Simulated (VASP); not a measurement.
Runs of VASP 6.6.1 on ZrO2. The structure is that of space group Fm-3m (No. 225), or close to it. The cells are those of the table. 

```csv
level,cell,smearing,gap on the mesh (eV),pressure (GPa)
RPBE,"a = 3.599 Å, angles 60.0°, 3 atoms",gaussian 0.05 eV,3.45,(a)
BLYP,"a = 3.652 Å, angles 60.0°, 3 atoms",fermi-dirac 0.05 eV,(b),0.5
PBEsol,"a = 3.599 Å, angles 60.0°, 3 atoms",fermi-dirac 0.05 eV,3.33,-3.6
PBE,"a = 3.599 Å, angles 60.0°, 3 atoms",gaussian 0.012 eV,3.40,3.8
PBE,"a = 3.599 Å, angles 60.0°, 3 atoms",gaussian 0.1 eV,3.40,3.8
```

Alike in all rows: task single point; potentials or basis VASP PAW PBE potentials, release 64 (Zr_sv, O); no spin polarisation; k mesh 9 × 9 × 9; cutoff (eV) 600.

**Question.** Fill in the values left out.

**Answer.** (a) 8.4; (b) 3.32.

Caveats: an odd mesh through Γ misses points on the zone boundary, where band edges can lie; the cell stands under pressure (at least some runs); the PAW data sets were made with another functional, which shifts forces and pressure a little (at least some runs); the cell stands under tension (at least some runs).

A k mesh can miss the band edges, and the runs leave out spin-orbit coupling on Zr.

Wall-clock times with 3 atoms in the input: RPBE single point, 38 s; PBE single point (2 runs), 41 to 50 s each; BLYP single point, 53 s; PBEsol single point, 57 s. They ran on one MPI rank of various AMD EPYC and Intel Xeon processors. The times give a sense of scale, and aren't a controlled comparison. The hosts were shared, so the times are rough.
